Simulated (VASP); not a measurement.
# Ge2Pt3 (Pm-3m) in VASP: single point with PBE

Aim: the single point of Ge2Pt3 with PBE.

All numbers are computed with VASP 6.6.1; they aren't measurements. Logs are shortened: lines on timing, memory, paths and dates and some standing lists are left out, and cuts for length are marked.

## 1. The cell of the first run

Symmetry: Pm-3m, No. 221, cubic system. The conventional cell has a = 4.470 Å, b = 4.470 Å, c = 4.470 Å, α = 90.00°, β = 90.00°, γ = 90.00°. Within 4.2 Å of Ge (site symmetry m-3m) lie 12 Pt at 3.16 Å and 8 Ge at 3.87 Å. Within 3.0 Å of Ge (site symmetry m-3m) lie 6 Pt at 2.23 Å. Within 3.0 Å of Pt (site symmetry 4/mmm) lie 2 Ge at 2.23 Å.

## 2. Single point, PBE

Contents of INCAR:

```
SYSTEM = Ge2Pt3
PREC = Accurate
ENCUT = 520
EDIFF = 1E-7
ISMEAR = 0
SIGMA = 0.1
LREAL = .False.
LASPH = .True.
NELM = 100
ALGO = Fast
ISIF = 2
LWAVE = .False.
LCHARG = .False.
GGA = PE
NBANDS = 37
```

Contents of KPOINTS:

```
Automatic mesh
0
Gamma
  4 4 4
  0 0 0
```

Contents of POSCAR:

```
Ge2Pt3
1.0
    4.4696019600      0.0000000000      0.0000000000
    0.0000000000      4.4696019600      0.0000000000
    0.0000000000      0.0000000000      4.4696019600
Ge Pt
2 3
Direct
    0.5000000000      0.5000000000      0.5000000000
    0.0000000000      0.0000000000      0.0000000000
    0.5000000000      0.0000000000      0.0000000000
    0.0000000000      0.5000000000      0.0000000000
    0.0000000000      0.0000000000      0.5000000000
```

Potentials or basis: VASP PAW PBE potentials, release 64 (Ge_d, Pt).

Launch:

```console
> cat potpaw_PBE.64/Ge_d/POTCAR potpaw_PBE.64/Pt/POTCAR > POTCAR
> mpirun -np 1 vasp_std > vasp.out
```

OUTCAR:

```text
SYSTEM = Ge2Pt3
   PREC = Accurate
   ENCUT = 520
   EDIFF = 1E-7
   ISMEAR = 0
   LREAL = .False.
   LASPH = .True.
   NELM = 100
   ISIF = 2
   GGA = PE

 ion  position               nearest neighbor table
   1  0.500  0.500  0.500-   3 3.16   4 3.16   5 3.16   3 3.16   4 3.16   3 3.16   5 3.16   3 3.16
                             4 3.16   5 3.16   4 3.16   5 3.16
   2  0.000  0.000  0.000-   3 2.23   4 2.23   5 2.23   5 2.23   4 2.23   3 2.23
   3  0.500  0.000  0.000-   2 2.23   2 2.23   4 3.16   5 3.16   1 3.16   5 3.16   1 3.16   4 3.16
                             1 3.16   1 3.16   4 3.16   5 3.16   5 3.16   4 3.16
   4  0.000  0.500  0.000-   2 2.23   2 2.23   3 3.16   5 3.16   1 3.16   5 3.16   1 3.16   3 3.16
                             5 3.16   5 3.16   1 3.16   3 3.16   1 3.16   3 3.16
   5  0.000  0.000  0.500-   2 2.23   2 2.23   3 3.16   4 3.16   1 3.16   3 3.16   4 3.16   1 3.16
                             4 3.16   4 3.16   1 3.16   3 3.16   3 3.16   1 3.16

  LATTYP: Found a simple cubic cell.
 ALAT       =     4.4696019600

  Lattice vectors:

 A1 = (   4.4696019600,   0.0000000000,   0.0000000000)
 A2 = (   0.0000000000,   4.4696019600,   0.0000000000)
 A3 = (   0.0000000000,   0.0000000000,   4.4696019600)

Analysis of symmetry for initial positions (statically):
=====================================================================
 Subroutine PRICEL returns:
 Original cell was already a primitive cell.

 Routine SETGRP: Setting up the symmetry group for a
 simple cubic supercell.

 Subroutine GETGRP returns: Found 48 space group operations
 (whereof 48 operations were pure point group operations)
 out of a pool of 48 trial point group operations.

The static configuration has the point symmetry O_h .

Analysis of symmetry for dynamics (positions and initial velocities):
=====================================================================
 Subroutine PRICEL returns:
 Original cell was already a primitive cell.

 Routine SETGRP: Setting up the symmetry group for a
 simple cubic supercell.

 Subroutine GETGRP returns: Found 48 space group operations
 (whereof 48 operations were pure point group operations)
 out of a pool of 48 trial point group operations.

The dynamic configuration has the point symmetry O_h .

 Subroutine INISYM returns: Found 48 space group operations
 (whereof 48 operations are pure point group operations),
 and found     1 'primitive' translations

----------------------------------------------------------------------------------------

                                     Primitive cell

  volume of cell :      89.2908

  direct lattice vectors                    reciprocal lattice vectors
     4.469601960  0.000000000  0.000000000     0.223733569  0.000000000  0.000000000
     0.000000000  4.469601960  0.000000000     0.000000000  0.223733569  0.000000000
     0.000000000  0.000000000  4.469601960     0.000000000  0.000000000  0.223733569

  length of vectors
     4.469601960  4.469601960  4.469601960     0.223733569  0.223733569  0.223733569

  position of ions in fractional coordinates (direct lattice)
     0.500000000  0.500000000  0.500000000
     0.000000000  0.000000000  0.000000000
     0.500000000  0.000000000  0.000000000
     0.000000000  0.500000000  0.000000000
     0.000000000  0.000000000  0.500000000

  ion indices of the primitive-cell ions
   primitive index   ion index
                 1           1
                 2           2
                 3           3
                 4           4
                 5           5

----------------------------------------------------------------------------------------

 KPOINTS: Automatic mesh

Automatic generation of k-mesh.
 Grid dimensions read from file:
 generate k-points for:    4    4    4

 Generating k-lattice:

  Cartesian coordinates                     Fractional coordinates (reciprocal lattice)
     0.055933392  0.000000000  0.000000000     0.250000000  0.000000000  0.000000000
     0.000000000  0.055933392  0.000000000     0.000000000  0.250000000  0.000000000
     0.000000000  0.000000000  0.055933392     0.000000000  0.000000000  0.250000000

  Length of vectors
     0.055933392  0.055933392  0.055933392

  Shift w.r.t. Gamma in fractional coordinates (k-lattice)
     0.000000000  0.000000000  0.000000000

 Subroutine IBZKPT returns following result:
 ===========================================

 Found     10 irreducible k-points:

 Following reciprocal coordinates:
            Coordinates               Weight
  0.000000  0.000000  0.000000      1.000000
  0.250000  0.000000  0.000000      6.000000
  0.500000  0.000000  0.000000      3.000000
  0.250000  0.250000  0.000000     12.000000
  0.500000  0.250000  0.000000     12.000000
  0.500000  0.500000  0.000000      3.000000
  0.250000  0.250000  0.250000      8.000000
  0.500000  0.250000  0.250000     12.000000
  0.500000  0.500000  0.250000      6.000000
  0.500000  0.500000  0.500000      1.000000
   k-points           NKPTS =     10   k-points in BZ     NKDIM =     10   number of bands    NBANDS=     37
   number of dos      NEDOS =    301   number of ions     NIONS =      5
   total plane-waves  NPLWV =  46656
   dimension x,y,z NGX =    36 NGY =   36 NGZ =   36
   dimension x,y,z NGXF=    72 NGYF=   72 NGZF=   72
   ions per type =               2   3
   NGX,Y,Z   is equivalent  to a cutoff of  13.39, 13.39, 13.39 a.u.
   NGXF,Y,Z  is equivalent  to a cutoff of  26.78, 26.78, 26.78 a.u.
 SYSTEM =  Ge2Pt3
   PREC   = accura    normal or accurate (medium, high low for compatibility)
   ISTART =      0    job   : 0-new  1-cont  2-samecut
   ICHARG =      2    charge: 1-file 2-atom 10-const
   ISPIN  =      1    spin polarized calculation?
   LNONCOLLINEAR =      F non collinear calculations
   LSORBIT =      F    spin-orbit coupling
   LASPH  =      T    aspherical Exc in radial PAW
   ENCUT  =  520.0 eV  38.22 Ry    6.18 a.u.   8.31  8.31  8.31*2*pi/ulx,y,z
   NELM   =    100;   NELMIN=  2; NELMDL= -5     # of ELM steps
   EDIFF  = 0.1E-06   stopping-criterion for ELM
   LREAL  =      F    real-space projection
   EDIFFG = 0.1E-05   stopping-criterion for IOM
   NSW    =      0    number of steps for IOM
   IBRION =     -1    ionic relax: 0-MD 1-quasi-New 2-CG
   NFREE  =      0    steps in history (QN), initial steepest desc. (CG)
   ISIF   =      2    stress and relaxation
   ISYM   =      2    0-nonsym 1-usesym 2-fastsym
   POTIM  = 0.5000    time-step for ionic-motion
   TEBEG  =    0.0;   TEEND  =   0.0 temperature during run
   PSTRESS=    0.0 pullay stress
   NELECT =      58.0000    total number of electrons
   NUPDOWN=      -1.0000    fix difference up-down
   EMIN   =  10.00;   EMAX   =-10.00  energy-range for DOS
   EFERMI =   0.00;   METHOD = LEGACY
   ISMEAR =     0;   SIGMA  =   0.10  broadening in eV -4-tet -1-fermi 0-gaus
   EFERMI_NEDOS =   21; number of points for ismear=-14 and -15
   IALGO  =     68    algorithm
   IMIX   =      4    mixing-type and parameters
     AMIX     =   0.40;   BMIX     =  1.00
     AMIX_MAG =   1.60;   BMIX_MAG =  1.00
  volume/ion in A,a.u.               =      17.86       120.51
  Fermi-wavevector in a.u.,A,eV,Ry     =   1.417801  2.679256 27.349887  2.010160
  Thomas-Fermi vector in A             =   2.538993
   LORBIT       =      0    0 simple, 1 ext, 2 COOP (PROOUT), +10 PAW based schemes
   GGA     = PE    functional components
   LHFCALC =     F    Hartree Fock is set to
   AEXX    =    0.0000 exact exchange contribution
   IVDW    =     0    specifies the selected vdW correction
   LEPSILON=     F    determine dielectric tensor
   LRPA    =     F    only Hartree local field effects (RPA)
 non-spin polarized calculation
 RMM-DIIS sequential band-by-band and
 Gauss-broadening in eV      SIGMA  =   0.10
  energy-cutoff  :      520.00
  volume of cell :       89.29
 maximum number of plane-waves:      2469
 NGX is ok and might be reduce to    36
   NGX = 17   NGY = 17   NGZ = 17

 number of electron      57.9999985 magnetization

 Free energy of the ion-electron system (eV)
  ---------------------------------------------------
  ext. energy  EPLUGINS =         0.00000000
  ---------------------------------------------------
  free energy    TOTEN  =       -24.31976595 eV

  energy without entropy =      -24.30831811  energy(sigma->0) =      -24.31404203

 E-fermi :   7.7551     XC(G=0): -11.9044

 val. band max:        7.6688809382   @ k =   0.2500   0.2500   0.2500
 cond. band min:       7.8554248131   @ k =   0.2500   0.0000   0.0000
 fundamental gap:      0.1865438749
 Fermi energy:         7.7550897164

 k-point     1 :       0.0000    0.0000    0.0000
  band No.  band energies     occupation
      1     -17.0988      2.00000
      2     -17.0988      2.00000
      3     -16.9240      2.00000
      4     -16.9240      2.00000
      5     -16.9240      2.00000
      6     -16.8027      2.00000
[... 29 lines left out ...]
     36      16.5052      0.00000
     37      16.5310      0.00000

 k-point     2 :       0.2500    0.0000    0.0000
  band No.  band energies     occupation
      1     -17.0987      2.00000
      2     -17.0629      2.00000
      3     -16.9238      2.00000
      4     -16.9194      2.00000
      5     -16.9194      2.00000
      6     -16.8029      2.00000
[... 29 lines left out ...]
     36      14.8259      0.00000
     37      15.7573      0.00000

 k-point     3 :       0.5000    0.0000    0.0000
  band No.  band energies     occupation
      1     -17.0987      2.00000
      2     -17.0270      2.00000
      3     -16.9236      2.00000
      4     -16.9148      2.00000
      5     -16.9148      2.00000
      6     -16.8030      2.00000
[... 29 lines left out ...]
     36      15.3500      0.00000
     37      15.3549      0.00000
[... 201 lines left out ...]
 k-point     9 :       0.5000    0.5000    0.2500
  band No.  band energies     occupation
      1     -17.0258      2.00000
      2     -16.9879      2.00000
      3     -16.9104      2.00000
      4     -16.9104      2.00000
      5     -16.9060      2.00000
      6     -16.8037      2.00000
[... 29 lines left out ...]
     36      15.5080      0.00000
     37      15.5080      0.00000

 k-point    10 :       0.5000    0.5000    0.5000
  band No.  band energies     occupation
      1     -16.9879      2.00000
      2     -16.9879      2.00000
      3     -16.9059      2.00000
      4     -16.9059      2.00000
      5     -16.9059      2.00000
      6     -16.8037      2.00000
[... 29 lines left out ...]
     36      15.9156      0.00000
     37      18.0922      0.00000

------------------------ aborting loop because EDIFF is reached ----------------------------------------

  FORCE on cell =-STRESS in cart. coord.  units (eV):
  Direction    XX          YY          ZZ          XY          YZ          ZX
  --------------------------------------------------------------------------------------
  -------------------------------------------------------------------------------------
  Total       12.2507986     12.2507986     12.2507986     -0.0000000      0.0000000     -0.0000000
  in kB      219.8206235    219.8206235    219.8206235     -0.0000000      0.0000000     -0.0000000
  external PRESSURE =     219.8206235 kB  Pullay stress =       0.0000000 kB

 VOLUME and BASIS-vectors are now :
 -----------------------------------------------------------------------------
  energy-cutoff  :      520.00
  volume of cell :       89.29
      direct lattice vectors                 reciprocal lattice vectors
     4.469601960  0.000000000  0.000000000     0.223733569  0.000000000  0.000000000
     0.000000000  4.469601960  0.000000000     0.000000000  0.223733569  0.000000000
     0.000000000  0.000000000  4.469601960     0.000000000  0.000000000  0.223733569

 POSITION                                       TOTAL-FORCE (eV/Angst)
 -----------------------------------------------------------------------------------
      2.23480      2.23480      2.23480         0.000000      0.000000      0.000000
      0.00000      0.00000      0.00000         0.000000      0.000000      0.000000
      2.23480      0.00000      0.00000         0.000000      0.000000      0.000000
      0.00000      2.23480      0.00000         0.000000      0.000000      0.000000
      0.00000      0.00000      2.23480         0.000000      0.000000      0.000000
 -----------------------------------------------------------------------------------
    total drift:                                0.000000      0.000000      0.000000

  FREE ENERGIE OF THE ION-ELECTRON SYSTEM (eV)
  ---------------------------------------------------
  free  energy   TOTEN  =       -24.3197659489 eV

  energy  without entropy=      -24.3083181108  energy(sigma->0) =      -24.31404203
```

Wall time 26 s (1 thread of AMD EPYC 9R45 (Zen 5), shared host); peak memory 0.18 GiB.

What came out:

| Quantity | Value |
| --- | --- |
| Free energy | -24.3198 eV |
| Pressure | 22.0 GPa |
| Band gap on the k mesh | zero (band 29 reaches 9.00 eV, above the bottom of band 30 at 6.90 eV) |

Levels at points of the mesh, in eV from the Fermi level:
```
           k point  band 27  band 28  band 29  band 30  band 31  band 32
(0.00, 0.00, 0.00)    -0.93    -0.93    -0.93    -0.51     1.76     1.76
(0.50, 0.00, 0.00)    -0.99    -0.93     1.25     1.25     2.39     2.39
(0.50, 0.50, 0.00)    -1.40    -0.43    -0.43     2.83     2.84     3.36
(0.50, 0.50, 0.50)    -1.33    -0.85    -0.85    -0.85     0.89     0.89
```

Caveat: spin-orbit coupling is left out, which moves the levels of the heavy elements.
